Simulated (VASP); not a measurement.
# MgCd3O4 (P4/mmm) in VASP: single point with PBE

Aim: the single point of MgCd3O4 with PBE.

All numbers are computed with VASP 6.6.1; they aren't measurements. Logs are shortened: lines on timing, memory, paths and dates and some standing lists are left out, and cuts for length are marked.

### 1 The cell of the first run

It takes space group P4/mmm (No. 123, tetragonal). The conventional cell has a = 3.309 Å, b = 3.309 Å, c = 9.329 Å, α = 90.00°, β = 90.00°, γ = 90.00°. Within 2.9 Å of Mg (site symmetry 4/mmm) lie 6 O at 2.16 to 2.34 Å. Cd (site symmetry 4/mmm) has 6 O at 2.34 to 2.50 Å within 3.1 Å. Within 3.0 Å of Cd (site symmetry 4mm) lie 6 O at 2.27 to 2.39 Å. Within 2.9 Å of O (site symmetry 4mm) lie 1 Mg at 2.16 Å and 5 Cd at 2.34 to 2.50 Å. Within 3.0 Å of O (site symmetry 4/mmm) lie 2 Cd at 2.27 Å and 4 Mg at 2.34 Å. Within 3.1 Å of O (site symmetry 4/mmm) lie 6 Cd at 2.34 to 2.39 Å.

### 2 Single point, PBE

Input file INCAR:

```
PREC     = Accurate       # precision mode
ENCUT    = 840            # plane-wave cutoff, eV
EDIFF    = 1E-6           # SCF threshold, eV
ISMEAR   = 0              # smearing method
SIGMA    = 0.1            # smearing width, eV
LREAL    = F              # projectors in reciprocal space
LASPH    = T              # aspherical terms in the spheres
NELM     = 120            # most SCF steps
ALGO     = Normal         # electronic algorithm
ISIF     = 2              # what is computed and relaxed
LWAVE    = F              # write WAVECAR
LCHARG   = F              # write CHGCAR
GGA      = PE             # functional
NBANDS   = 57             # bands
GGA_COMPAT= F
```

Input file KPOINTS:

```
Automatic mesh
0
Gamma
  6 6 2
```

Input file POSCAR:

```
MgCd3O4
1.0
    3.3087398084      0.0000000000      0.0000000000
    0.0000000000      3.3087398084      0.0000000000
    0.0000000000      0.0000000000      9.3285202273
Mg Cd O
1 3 4
Direct
    0.0000000000      0.0000000000      0.5000000000
    0.0000000000      0.0000000000      0.0000000000
    0.5000000000      0.5000000000      0.2566396910
    0.5000000000      0.5000000000      0.7433603090
    0.0000000000      0.0000000000      0.2679729581
    0.5000000000      0.5000000000      0.5000000000
    0.0000000000      0.0000000000      0.7320270419
    0.5000000000      0.5000000000      0.0000000000
```

Potentials or basis: VASP PAW PBE potentials, release 64 (Mg_sv, Cd_sv_GW, O).

Command:

```sh
cat potpaw_PBE.64/Mg_sv/POTCAR potpaw_PBE.64/Cd_sv_GW/POTCAR potpaw_PBE.64/O/POTCAR > POTCAR
mpirun -np 1 vasp_std > vasp.out
```

OUTCAR:

```text
PREC = Accurate
   ENCUT = 840
   EDIFF = 1E-6
   ISMEAR = 0
   LREAL = F
   LASPH = T
   NELM = 120
   ISIF = 2
   GGA = PE

 ion  position               nearest neighbor table
   1  0.000  0.000  0.500-
   2  0.000  0.000  0.000-
   3  0.500  0.500  0.257-   6 2.27
   4  0.500  0.500  0.743-   6 2.27
   5  0.000  0.000  0.268-
   6  0.500  0.500  0.500-   3 2.27   4 2.27
   7  0.000  0.000  0.732-
   8  0.500  0.500  0.000-

  LATTYP: Found a simple tetragonal cell.
 ALAT       =     3.3087398084
 C/A-ratio  =     2.8193574495

  Lattice vectors:

 A1 = (   3.3087398084,   0.0000000000,   0.0000000000)
 A2 = (   0.0000000000,   3.3087398084,   0.0000000000)
 A3 = (   0.0000000000,   0.0000000000,   9.3285202273)

Analysis of symmetry for initial positions (statically):
=====================================================================
 Subroutine PRICEL returns:
 Original cell was already a primitive cell.

 Routine SETGRP: Setting up the symmetry group for a
 simple tetragonal supercell.

 Subroutine GETGRP returns: Found 16 space group operations
 (whereof 16 operations were pure point group operations)
 out of a pool of 16 trial point group operations.

The static configuration has the point symmetry D_4h.

Analysis of symmetry for dynamics (positions and initial velocities):
=====================================================================
 Subroutine PRICEL returns:
 Original cell was already a primitive cell.

 Routine SETGRP: Setting up the symmetry group for a
 simple tetragonal supercell.

 Subroutine GETGRP returns: Found 16 space group operations
 (whereof 16 operations were pure point group operations)
 out of a pool of 16 trial point group operations.

The dynamic configuration has the point symmetry D_4h.

 Subroutine INISYM returns: Found 16 space group operations
 (whereof 16 operations are pure point group operations),
 and found     1 'primitive' translations

----------------------------------------------------------------------------------------

                                     Primitive cell

  volume of cell :     102.1264

  direct lattice vectors                    reciprocal lattice vectors
     3.308739808  0.000000000  0.000000000     0.302229869  0.000000000  0.000000000
     0.000000000  3.308739808  0.000000000     0.000000000  0.302229869  0.000000000
     0.000000000  0.000000000  9.328520227     0.000000000  0.000000000  0.107198138

  length of vectors
     3.308739808  3.308739808  9.328520227     0.302229869  0.302229869  0.107198138

  position of ions in fractional coordinates (direct lattice)
     0.000000000  0.000000000  0.500000000
     0.000000000  0.000000000  0.000000000
     0.500000000  0.500000000  0.256639691
     0.500000000  0.500000000  0.743360309
     0.000000000  0.000000000  0.267972958
     0.500000000  0.500000000  0.500000000
     0.000000000  0.000000000  0.732027042
     0.500000000  0.500000000  0.000000000

  ion indices of the primitive-cell ions
   primitive index   ion index
                 1           1
                 2           2
                 3           3
                 4           4
                 5           5
                 6           6
                 7           7
                 8           8

----------------------------------------------------------------------------------------

 KPOINTS: Automatic mesh

Automatic generation of k-mesh.
 Grid dimensions read from file:
 generate k-points for:    6    6    2

 Generating k-lattice:

  Cartesian coordinates                     Fractional coordinates (reciprocal lattice)
     0.050371645  0.000000000  0.000000000     0.166666667  0.000000000  0.000000000
     0.000000000  0.050371645  0.000000000     0.000000000  0.166666667  0.000000000
     0.000000000  0.000000000  0.053599069     0.000000000  0.000000000  0.500000000

  Length of vectors
     0.050371645  0.050371645  0.053599069

  Shift w.r.t. Gamma in fractional coordinates (k-lattice)
     0.000000000  0.000000000  0.000000000

 Subroutine IBZKPT returns following result:
 ===========================================

 Found     20 irreducible k-points:

 Following reciprocal coordinates:
            Coordinates               Weight
  0.000000  0.000000  0.000000      1.000000
  0.166667  0.000000  0.000000      4.000000
  0.333333  0.000000  0.000000      4.000000
  0.500000  0.000000  0.000000      2.000000
  0.166667  0.166667  0.000000      4.000000
  0.333333  0.166667  0.000000      8.000000
[... 12 lines left out ...]
  0.500000  0.333333  0.500000      4.000000
  0.500000  0.500000  0.500000      1.000000
   k-points           NKPTS =     20   k-points in BZ     NKDIM =     20   number of bands    NBANDS=     57
   number of dos      NEDOS =    301   number of ions     NIONS =      8
   total plane-waves  NPLWV =  92160
   dimension x,y,z NGX =    32 NGY =   32 NGZ =   90
   dimension x,y,z NGXF=    64 NGYF=   64 NGZF=  180
   ions per type =               1   3   4
   NGX,Y,Z   is equivalent  to a cutoff of  16.08, 16.08, 16.04 a.u.
   NGXF,Y,Z  is equivalent  to a cutoff of  32.16, 32.16, 32.08 a.u.
 SYSTEM =  unknown system
   PREC   = accura    normal or accurate (medium, high low for compatibility)
   ISTART =      0    job   : 0-new  1-cont  2-samecut
   ICHARG =      2    charge: 1-file 2-atom 10-const
   ISPIN  =      1    spin polarized calculation?
   LNONCOLLINEAR =      F non collinear calculations
   LSORBIT =      F    spin-orbit coupling
   LASPH  =      T    aspherical Exc in radial PAW
   ENCUT  =  840.0 eV  61.74 Ry    7.86 a.u.   7.82  7.82 22.04*2*pi/ulx,y,z
   NELM   =    120;   NELMIN=  2; NELMDL= -5     # of ELM steps
   EDIFF  = 0.1E-05   stopping-criterion for ELM
   LREAL  =      F    real-space projection
   EDIFFG = 0.1E-04   stopping-criterion for IOM
   NSW    =      0    number of steps for IOM
   IBRION =     -1    ionic relax: 0-MD 1-quasi-New 2-CG
   NFREE  =      0    steps in history (QN), initial steepest desc. (CG)
   ISIF   =      2    stress and relaxation
   ISYM   =      2    0-nonsym 1-usesym 2-fastsym
   POTIM  = 0.5000    time-step for ionic-motion
   TEBEG  =    0.0;   TEEND  =   0.0 temperature during run
   PSTRESS=    0.0 pullay stress
   NELECT =      94.0000    total number of electrons
   NUPDOWN=      -1.0000    fix difference up-down
   EMIN   =  10.00;   EMAX   =-10.00  energy-range for DOS
   EFERMI =   0.00;   METHOD = LEGACY
   ISMEAR =     0;   SIGMA  =   0.10  broadening in eV -4-tet -1-fermi 0-gaus
   EFERMI_NEDOS =   21; number of points for ismear=-14 and -15
   IALGO  =     38    algorithm
   IMIX   =      4    mixing-type and parameters
     AMIX     =   0.40;   BMIX     =  1.00
     AMIX_MAG =   1.60;   BMIX_MAG =  1.00
  volume/ion in A,a.u.               =      12.77        86.15
  Fermi-wavevector in a.u.,A,eV,Ry     =   1.592471  3.009333 34.503871  2.535963
  Thomas-Fermi vector in A             =   2.690851
   LORBIT       =      0    0 simple, 1 ext, 2 COOP (PROOUT), +10 PAW based schemes
   GGA     = PE    functional components
   LHFCALC =     F    Hartree Fock is set to
   AEXX    =    0.0000 exact exchange contribution
   IVDW    =     0    specifies the selected vdW correction
   LEPSILON=     F    determine dielectric tensor
   LRPA    =     F    only Hartree local field effects (RPA)
 non-spin polarized calculation
 Gauss-broadening in eV      SIGMA  =   0.10
  energy-cutoff  :      840.00
  volume of cell :      102.13
 maximum number of plane-waves:      5666
 NGX is ok and might be reduce to    32

 number of electron      94.0000017 magnetization

 Free energy of the ion-electron system (eV)
  ---------------------------------------------------
  ext. energy  EPLUGINS =         0.00000000
  ---------------------------------------------------
  free energy    TOTEN  =       -34.85682610 eV

  energy without entropy =      -34.85375072  energy(sigma->0) =      -34.85528841

 E-fermi :   4.5193     XC(G=0): -11.4882

 val. band max:        4.4818632067   @ k =   0.5000   0.0000   0.0000
 cond. band min:       5.5437732571   @ k =   0.0000   0.0000   0.5000
 fundamental gap:      1.0619100503
 Fermi energy:         4.5193336932

 k-point     1 :       0.0000    0.0000    0.0000
  band No.  band energies     occupation
      1     -96.5512      2.00000
      2     -96.0516      2.00000
      3     -96.0516      2.00000
      4     -69.5564      2.00000
      5     -57.6576      2.00000
      6     -57.6236      2.00000
[... 49 lines left out ...]
     56      15.9097      0.00000
     57      16.7197      0.00000

 k-point     2 :       0.1667    0.0000    0.0000
  band No.  band energies     occupation
      1     -96.5512      2.00000
      2     -96.0516      2.00000
      3     -96.0516      2.00000
      4     -69.5563      2.00000
      5     -57.6575      2.00000
      6     -57.6259      2.00000
[... 49 lines left out ...]
     56      15.6664      0.00000
     57      16.1406      0.00000

 k-point     3 :       0.3333    0.0000    0.0000
  band No.  band energies     occupation
      1     -96.5510      2.00000
      2     -96.0514      2.00000
      3     -96.0514      2.00000
      4     -69.5560      2.00000
      5     -57.6571      2.00000
      6     -57.6305      2.00000
[... 954 lines left out ...]
      1     -96.5506      2.00000
      2     -96.0510      2.00000
      3     -96.0510      2.00000
      4     -69.5555      2.00000
      5     -57.6565      2.00000
      6     -57.6321      2.00000
[... 49 lines left out ...]
     56      13.6422      0.00000
     57      13.8401      0.00000

 k-point    20 :       0.5000    0.5000    0.5000
  band No.  band energies     occupation
      1     -96.5505      2.00000
      2     -96.0509      2.00000
      3     -96.0509      2.00000
      4     -69.5553      2.00000
      5     -57.6563      2.00000
      6     -57.6319      2.00000
[... 49 lines left out ...]
     56      13.9015      0.00000
     57      14.0202      0.00000

------------------------ aborting loop because EDIFF is reached ----------------------------------------

  FORCE on cell =-STRESS in cart. coord.  units (eV):
  Direction    XX          YY          ZZ          XY          YZ          ZX
  --------------------------------------------------------------------------------------
  -------------------------------------------------------------------------------------
  Total       -0.1549082     -0.1549082     -0.1208436      0.0000000     -0.0000000      0.0000000
  in kB       -2.4302275     -2.4302275     -1.8958162      0.0000000     -0.0000000      0.0000000
  external PRESSURE =      -2.2520904 kB  Pullay stress =       0.0000000 kB

 VOLUME and BASIS-vectors are now :
 -----------------------------------------------------------------------------
  energy-cutoff  :      840.00
  volume of cell :      102.13
      direct lattice vectors                 reciprocal lattice vectors
     3.308739808  0.000000000  0.000000000     0.302229869  0.000000000  0.000000000
     0.000000000  3.308739808  0.000000000     0.000000000  0.302229869  0.000000000
     0.000000000  0.000000000  9.328520227     0.000000000  0.000000000  0.107198138

 POSITION                                       TOTAL-FORCE (eV/Angst)
 -----------------------------------------------------------------------------------
      0.00000      0.00000      4.66426        -0.000000     -0.000000      0.000000
      0.00000      0.00000      0.00000        -0.000000     -0.000000      0.000000
      1.65437      1.65437      2.39407        -0.000000      0.000000     -0.001218
      1.65437      1.65437      6.93445         0.000000      0.000000      0.001218
      0.00000      0.00000      2.49979        -0.000000     -0.000000     -0.010802
      1.65437      1.65437      4.66426        -0.000000     -0.000000      0.000000
      0.00000      0.00000      6.82873        -0.000000     -0.000000      0.010802
      1.65437      1.65437      0.00000        -0.000000     -0.000000      0.000000
 -----------------------------------------------------------------------------------
    total drift:                                0.000000     -0.000000      0.000000

  FREE ENERGIE OF THE ION-ELECTRON SYSTEM (eV)
  ---------------------------------------------------
  free  energy   TOTEN  =       -34.8568260981 eV

  energy  without entropy=      -34.8537507226  energy(sigma->0) =      -34.85528841
```

It took 6.9 min on 1 thread of Intel Xeon Platinum 8488C (Sapphire Rapids), shared host; peak memory 0.42 GiB.

Results:

- Free energy: -34.8568 eV
- Pressure: -0.2 GPa
- Largest force: 0.011 eV/Å
- Band gap on the k mesh: zero (bands 47 and 48 overlap by 0.19 eV)

Forces in eV/Å, atoms in the order of the input:
```
Mg   0.000  0.000  0.000
Cd   0.000  0.000  0.000
Cd   0.000  0.000 -0.001
Cd   0.000  0.000  0.001
O    0.000  0.000 -0.011
O    0.000  0.000  0.000
O    0.000  0.000  0.011
O    0.000  0.000  0.000
```

Levels at points of the mesh, in eV from the Fermi level:
| k point | band 43 | band 44 | band 45 | band 46 | band 47 | band 48 | band 49 | band 50 | band 51 | band 52 |
| --- | --- | --- | --- | --- | --- | --- | --- | --- | --- | --- |
| (0.00, 0.00, 0.00) | -1.91 | -1.91 | -1.49 | -1.12 | -1.12 | -0.23 | 2.97 | 3.55 | 5.31 | 8.25 |
| (0.50, 0.00, 0.00) | -1.08 | -0.56 | -0.20 | -0.18 | -0.04 | 4.02 | 4.34 | 5.01 | 5.80 | 7.00 |
| (0.50, 0.50, 0.00) | -2.41 | -2.31 | -2.14 | -2.14 | -1.89 | 3.72 | 3.86 | 6.02 | 8.01 | 8.03 |
| (0.00, 0.00, 0.50) | -2.11 | -1.80 | -1.80 | -1.12 | -1.12 | 1.02 | 1.74 | 3.90 | 5.53 | 7.99 |
| (0.50, 0.00, 0.50) | -1.25 | -0.81 | -0.57 | -0.20 | -0.18 | 4.14 | 4.74 | 4.78 | 5.81 | 6.95 |
| (0.50, 0.50, 0.50) | -2.44 | -2.21 | -2.15 | -2.15 | -1.95 | 3.86 | 4.76 | 4.77 | 7.47 | 7.99 |

Caveat: semilocal functionals underestimate gaps, and a narrow one can read as zero.

The gap in the log of VASP goes by the Fermi energy; the results here count the filled bands.